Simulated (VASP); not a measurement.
# PbS (P-6m2) in VASP: single point with LDA

Aim: the single point of PbS with LDA.

Everything below comes from runs of VASP 6.6.1. Logs are shortened: lines on timing, memory, paths and dates and some standing lists are left out, and cuts for length are marked.

### Step 1. The cell of the first run

It takes space group P-6m2 (No. 187, hexagonal). The conventional cell has a = 4.090 Å, b = 4.090 Å, c = 3.788 Å, α = 90.00°, β = 90.00°, γ = 120.00°. Within 4.0 Å of Pb (site symmetry -6m2) lie 6 S at 3.03 Å and 2 Pb at 3.79 Å. S (site symmetry -6m2) has 6 Pb at 3.03 Å and 2 S at 3.79 Å within 4.0 Å.

### Step 2. Single point, LDA

Input file INCAR:

```
PREC = Accurate
ENCUT = 500
EDIFF = 1E-6
ISMEAR = 0
SIGMA = 0.01
LREAL = False
LASPH = True
NELM = 120
ALGO = Normal
ISIF = 2
LWAVE = False
LCHARG = False
GGA = CA
NBANDS = 17
GGA_COMPAT = False
```

Input file KPOINTS:

```
regular mesh
0
Gamma
  4 4 3
```

Input file POSCAR:

```
PbS
1.0
    4.0896980000      0.0000000000      0.0000000000
   -2.0448490000      3.5417823618      0.0000000000
    0.0000000000      0.0000000000      3.7881670000
Pb S
1 1
Direct
    0.0000000000      0.0000000000      0.0000000000
    0.6666670000      0.3333330000      0.5000000000
```

Potentials or basis: VASP PAW LDA potentials, release 64 (Pb_d, S).

Run with:

```console
> cat potpaw_LDA.64/Pb_d/POTCAR potpaw_LDA.64/S/POTCAR > POTCAR
> mpirun -np 1 vasp_std > vasp.out
```

OUTCAR:

```text
PREC = Accurate
   ENCUT = 500
   EDIFF = 1E-6
   ISMEAR = 0
   LREAL = False
   LASPH = True
   NELM = 120
   ISIF = 2
   GGA = CA

 ion  position               nearest neighbor table
   1  0.000  0.000  0.000-   2 3.03   2 3.03   2 3.03   2 3.03   2 3.03   2 3.03
   2  0.667  0.333  0.500-   1 3.03   1 3.03   1 3.03   1 3.03   1 3.03   1 3.03

  LATTYP: Found a hexagonal cell.
 ALAT       =     4.0896980000
 C/A-ratio  =     0.9262705950

  Lattice vectors:

 A1 = (   4.0896980000,   0.0000000000,   0.0000000000)
 A2 = (  -2.0448490000,   3.5417823618,   0.0000000000)
 A3 = (   0.0000000000,   0.0000000000,   3.7881670000)

Analysis of symmetry for initial positions (statically):
=====================================================================
 Subroutine PRICEL returns:
 Original cell was already a primitive cell.

 Routine SETGRP: Setting up the symmetry group for a
 hexagonal supercell.

 Subroutine GETGRP returns: Found 12 space group operations
 (whereof 12 operations were pure point group operations)
 out of a pool of 24 trial point group operations.

The static configuration has the point symmetry D_3h.

Analysis of symmetry for dynamics (positions and initial velocities):
=====================================================================
 Subroutine PRICEL returns:
 Original cell was already a primitive cell.

 Routine SETGRP: Setting up the symmetry group for a
 hexagonal supercell.

 Subroutine GETGRP returns: Found 12 space group operations
 (whereof 12 operations were pure point group operations)
 out of a pool of 24 trial point group operations.

The dynamic configuration has the point symmetry D_3h.

 Subroutine INISYM returns: Found 12 space group operations
 (whereof 12 operations are pure point group operations),
 and found     1 'primitive' translations

----------------------------------------------------------------------------------------

                                     Primitive cell

  volume of cell :      54.8709

  direct lattice vectors                    reciprocal lattice vectors
     4.089698000  0.000000000  0.000000000     0.244516832  0.141171859  0.000000000
    -2.044849000  3.541782362  0.000000000     0.000000000  0.282343718  0.000000000
     0.000000000  0.000000000  3.788167000     0.000000000  0.000000000  0.263979914

  length of vectors
     4.089698000  4.089698000  3.788167000     0.282343718  0.282343718  0.263979914

  position of ions in fractional coordinates (direct lattice)
     0.000000000  0.000000000  0.000000000
     0.666667000  0.333333000  0.500000000

  ion indices of the primitive-cell ions
   primitive index   ion index
                 1           1
                 2           2

----------------------------------------------------------------------------------------

 KPOINTS: regular mesh

Automatic generation of k-mesh.
 Grid dimensions read from file:
 generate k-points for:    4    4    3

 Generating k-lattice:

  Cartesian coordinates                     Fractional coordinates (reciprocal lattice)
     0.061129208  0.035292965  0.000000000     0.250000000  0.000000000  0.000000000
     0.000000000  0.070585929  0.000000000     0.000000000  0.250000000  0.000000000
     0.000000000  0.000000000  0.087993305     0.000000000  0.000000000  0.333333333

  Length of vectors
     0.070585929  0.070585929  0.087993305

  Shift w.r.t. Gamma in fractional coordinates (k-lattice)
     0.000000000  0.000000000  0.000000000

 Subroutine IBZKPT returns following result:
 ===========================================

 Found      8 irreducible k-points:

 Following reciprocal coordinates:
            Coordinates               Weight
  0.000000  0.000000  0.000000      1.000000
  0.250000  0.000000  0.000000      6.000000
  0.500000  0.000000  0.000000      3.000000
  0.250000  0.250000  0.000000      6.000000
  0.000000  0.000000  0.333333      2.000000
  0.250000  0.000000  0.333333     12.000000
  0.500000  0.000000  0.333333      6.000000
  0.250000  0.250000  0.333333     12.000000
   k-points           NKPTS =      8   k-points in BZ     NKDIM =      8   number of bands    NBANDS=     17
   number of dos      NEDOS =    301   number of ions     NIONS =      2
   total plane-waves  NPLWV =  25200
   dimension x,y,z NGX =    30 NGY =   30 NGZ =   28
   dimension x,y,z NGXF=    60 NGYF=   60 NGZF=   56
   ions per type =               1   1
   NGX,Y,Z   is equivalent  to a cutoff of  12.19, 12.19, 12.29 a.u.
   NGXF,Y,Z  is equivalent  to a cutoff of  24.39, 24.39, 24.58 a.u.
 SYSTEM =  unknown system
   PREC   = accura    normal or accurate (medium, high low for compatibility)
   ISTART =      0    job   : 0-new  1-cont  2-samecut
   ICHARG =      2    charge: 1-file 2-atom 10-const
   ISPIN  =      1    spin polarized calculation?
   LNONCOLLINEAR =      F non collinear calculations
   LSORBIT =      F    spin-orbit coupling
   LASPH  =      T    aspherical Exc in radial PAW
   ENCUT  =  500.0 eV  36.75 Ry    6.06 a.u.   7.46  7.46  6.91*2*pi/ulx,y,z
   NELM   =    120;   NELMIN=  2; NELMDL= -5     # of ELM steps
   EDIFF  = 0.1E-05   stopping-criterion for ELM
   LREAL  =      F    real-space projection
   EDIFFG = 0.1E-04   stopping-criterion for IOM
   NSW    =      0    number of steps for IOM
   IBRION =     -1    ionic relax: 0-MD 1-quasi-New 2-CG
   NFREE  =      0    steps in history (QN), initial steepest desc. (CG)
   ISIF   =      2    stress and relaxation
   ISYM   =      2    0-nonsym 1-usesym 2-fastsym
   POTIM  = 0.5000    time-step for ionic-motion
   TEBEG  =    0.0;   TEEND  =   0.0 temperature during run
   PSTRESS=    0.0 pullay stress
   NELECT =      20.0000    total number of electrons
   NUPDOWN=      -1.0000    fix difference up-down
   EMIN   =  10.00;   EMAX   =-10.00  energy-range for DOS
   EFERMI =   0.00;   METHOD = LEGACY
   ISMEAR =     0;   SIGMA  =   0.01  broadening in eV -4-tet -1-fermi 0-gaus
   EFERMI_NEDOS =   21; number of points for ismear=-14 and -15
   IALGO  =     38    algorithm
   IMIX   =      4    mixing-type and parameters
     AMIX     =   0.40;   BMIX     =  1.00
     AMIX_MAG =   1.60;   BMIX_MAG =  1.00
  volume/ion in A,a.u.               =      27.44       185.14
  Fermi-wavevector in a.u.,A,eV,Ry     =   1.169421  2.209885 18.606574  1.367545
  Thomas-Fermi vector in A             =   2.305894
   LORBIT       =      0    0 simple, 1 ext, 2 COOP (PROOUT), +10 PAW based schemes
   GGA     = CA    functional components
   LHFCALC =     F    Hartree Fock is set to
   AEXX    =    0.0000 exact exchange contribution
   IVDW    =     0    specifies the selected vdW correction
   LEPSILON=     F    determine dielectric tensor
   LRPA    =     F    only Hartree local field effects (RPA)
 non-spin polarized calculation
 Gauss-broadening in eV      SIGMA  =   0.01
  energy-cutoff  :      500.00
  volume of cell :       54.87
 maximum number of plane-waves:      1400
 NGX is ok and might be reduce to    30
   NGX = 15   NGY = 15   NGZ = 13

 number of electron      19.9999998 magnetization

 Free energy of the ion-electron system (eV)
  ---------------------------------------------------
  ext. energy  EPLUGINS =         0.00000000
  ---------------------------------------------------
  free energy    TOTEN  =        -9.74926827 eV

  energy without entropy =       -9.74926827  energy(sigma->0) =       -9.74926827

 E-fermi :   4.5860     XC(G=0):  -9.7910

 val. band max:        4.4819142536   @ k =   0.2500   0.2500   0.0000
 cond. band min:       6.0780137528   @ k =   0.2500   0.2500   0.3333
 fundamental gap:      1.5960994992
 Fermi energy:         4.5859647970

 k-point     1 :       0.0000    0.0000    0.0000
  band No.  band energies     occupation
      1     -11.8670      2.00000
      2     -11.8414      2.00000
      3     -11.8414      2.00000
      4     -11.7459      2.00000
      5     -11.7459      2.00000
      6      -8.1933      2.00000
      7      -1.5394      2.00000
      8       2.7759      2.00000
      9       3.2568      2.00000
     10       3.2569      2.00000
     11       8.3047      0.00000
     12       8.3048      0.00000
     13      10.1307      0.00000
     14      11.3244      0.00000
     15      11.8169      0.00000
     16      15.9063      0.00000
     17      15.9080      0.00000

 k-point     2 :       0.2500    0.0000    0.0000
  band No.  band energies     occupation
      1     -11.8641      2.00000
      2     -11.8426      2.00000
      3     -11.8089      2.00000
      4     -11.7625      2.00000
      5     -11.7495      2.00000
      6      -7.7312      2.00000
      7      -2.4782      2.00000
      8       2.6792      2.00000
      9       3.2173      2.00000
     10       3.2534      2.00000
     11       6.9635      0.00000
     12       9.3261      0.00000
     13       9.9464      0.00000
     14      10.8195      0.00000
     15      13.5976      0.00000
     16      15.4273      0.00000
     17      15.8324      0.00000

 k-point     3 :       0.5000    0.0000    0.0000
  band No.  band energies     occupation
      1     -11.8793      2.00000
      2     -11.8262      2.00000
      3     -11.7790      2.00000
      4     -11.7761      2.00000
      5     -11.7531      2.00000
      6      -7.0759      2.00000
      7      -3.5655      2.00000
      8       2.2276      2.00000
      9       3.0819      2.00000
     10       3.7773      2.00000
     11       6.7867      0.00000
     12       8.7742      0.00000
     13      10.1116      0.00000
     14      10.2519      0.00000
     15      15.9281      0.00000
     16      15.9504      0.00000
     17      16.0215      0.00000

 k-point     4 :       0.2500    0.2500    0.0000
  band No.  band energies     occupation
      1     -11.8497      2.00000
      2     -11.8383      2.00000
      3     -11.7939      2.00000
      4     -11.7733      2.00000
      5     -11.7587      2.00000
      6      -7.0968      2.00000
      7      -3.4298      2.00000
      8       1.1823      2.00000
      9       3.7677      2.00000
     10       4.4819      2.00000
     11       6.7618      0.00000
     12       8.8543      0.00000
     13       8.8845      0.00000
     14      11.7560      0.00000
     15      13.2917      0.00000
     16      14.2590      0.00000
     17      16.0726      0.00000

 k-point     5 :       0.0000    0.0000    0.3333
  band No.  band energies     occupation
      1     -11.8349      2.00000
      2     -11.8349      2.00000
      3     -11.7810      2.00000
      4     -11.7810      2.00000
      5     -11.7752      2.00000
      6      -7.4503      2.00000
      7      -3.3890      2.00000
      8       3.6845      2.00000
      9       3.6845      2.00000
     10       3.9340      2.00000
     11       7.2198      0.00000
     12       8.6416      0.00000
     13       8.6416      0.00000
     14      12.9248      0.00000
     15      13.0336      0.00000
     16      13.0337      0.00000
     17      14.4937      0.00000

 k-point     6 :       0.2500    0.0000    0.3333
  band No.  band energies     occupation
      1     -11.8468      2.00000
      2     -11.8179      2.00000
      3     -11.8042      2.00000
      4     -11.7863      2.00000
      5     -11.7544      2.00000
      6      -7.0710      2.00000
      7      -3.0849      2.00000
      8       1.5798      2.00000
      9       3.3664      2.00000
     10       3.8079      2.00000
     11       6.8353      0.00000
     12       8.1872      0.00000
     13       8.6941      0.00000
     14      11.8638      0.00000
     15      13.9960      0.00000
     16      14.0199      0.00000
     17      15.9506      0.00000

 k-point     7 :       0.5000    0.0000    0.3333
  band No.  band energies     occupation
      1     -11.8697      2.00000
      2     -11.8434      2.00000
      3     -11.7924      2.00000
      4     -11.7724      2.00000
      5     -11.7323      2.00000
      6      -6.6087      2.00000
      7      -2.8188      2.00000
      8       0.8121      2.00000
      9       2.2642      2.00000
     10       3.0845      2.00000
     11       6.4293      0.00000
     12       7.7678      0.00000
     13       8.9846      0.00000
     14      12.7756      0.00000
     15      14.2752      0.00000
     16      16.9423      0.00000
     17      17.7389      0.00000

 k-point     8 :       0.2500    0.2500    0.3333
  band No.  band energies     occupation
      1     -11.8561      2.00000
      2     -11.8243      2.00000
      3     -11.8016      2.00000
      4     -11.7933      2.00000
      5     -11.7352      2.00000
      6      -6.6180      2.00000
      7      -2.8006      2.00000
      8       1.1588      2.00000
      9       2.0745      2.00000
     10       2.6927      2.00000
     11       6.0780      0.00000
     12       8.3563      0.00000
     13       9.6295      0.00000
     14      12.2798      0.00000
     15      15.2236      0.00000
     16      15.3941      0.00000
     17      17.2272      0.00000

------------------------ aborting loop because EDIFF is reached ----------------------------------------

  FORCE on cell =-STRESS in cart. coord.  units (eV):
  Direction    XX          YY          ZZ          XY          YZ          ZX
  --------------------------------------------------------------------------------------
  -------------------------------------------------------------------------------------
  Total       -1.6632618     -1.6632618     -1.5596269      0.0000000     -0.0000000      0.0000000
  in kB      -48.5656230    -48.5656230    -45.5395843      0.0000000     -0.0000000      0.0000000
  external PRESSURE =     -47.5569434 kB  Pullay stress =       0.0000000 kB

 VOLUME and BASIS-vectors are now :
 -----------------------------------------------------------------------------
  energy-cutoff  :      500.00
  volume of cell :       54.87
      direct lattice vectors                 reciprocal lattice vectors
     4.089698000  0.000000000  0.000000000     0.244516832  0.141171859  0.000000000
    -2.044849000  3.541782362  0.000000000     0.000000000  0.282343718  0.000000000
     0.000000000  0.000000000  3.788167000     0.000000000  0.000000000  0.263979914

 POSITION                                       TOTAL-FORCE (eV/Angst)
 -----------------------------------------------------------------------------------
      0.00000      0.00000      0.00000         0.000000     -0.000000      0.000000
      2.04485      1.18059      1.89408        -0.000000      0.000000      0.000000
 -----------------------------------------------------------------------------------
    total drift:                               -0.001089      0.000628      0.000000

  FREE ENERGIE OF THE ION-ELECTRON SYSTEM (eV)
  ---------------------------------------------------
  free  energy   TOTEN  =        -9.7492682686 eV

  energy  without entropy=       -9.7492682686  energy(sigma->0) =       -9.74926827
```

Wall time 9.2 s (1 thread of Intel Xeon Platinum 8375C at 2.90GHz (Ice Lake), shared host); peak memory 0.14 GiB.

Results:

| Property | Result |
| --- | --- |
| Free energy | -9.7493 eV |
| Pressure | -4.8 GPa |
| Band gap on the k mesh | 1.60 eV, indirect (least direct gap 2.28 eV) |

Stress tensor (GPa, compression positive):
```
-4.86  0.00  0.00
 0.00 -4.86  0.00
 0.00  0.00 -4.55
```

Caveat: the k points lie up to 0.55 Å⁻¹ apart; spin-orbit coupling is left out, which moves the levels of the heavy elements. A k mesh can miss the band edges.
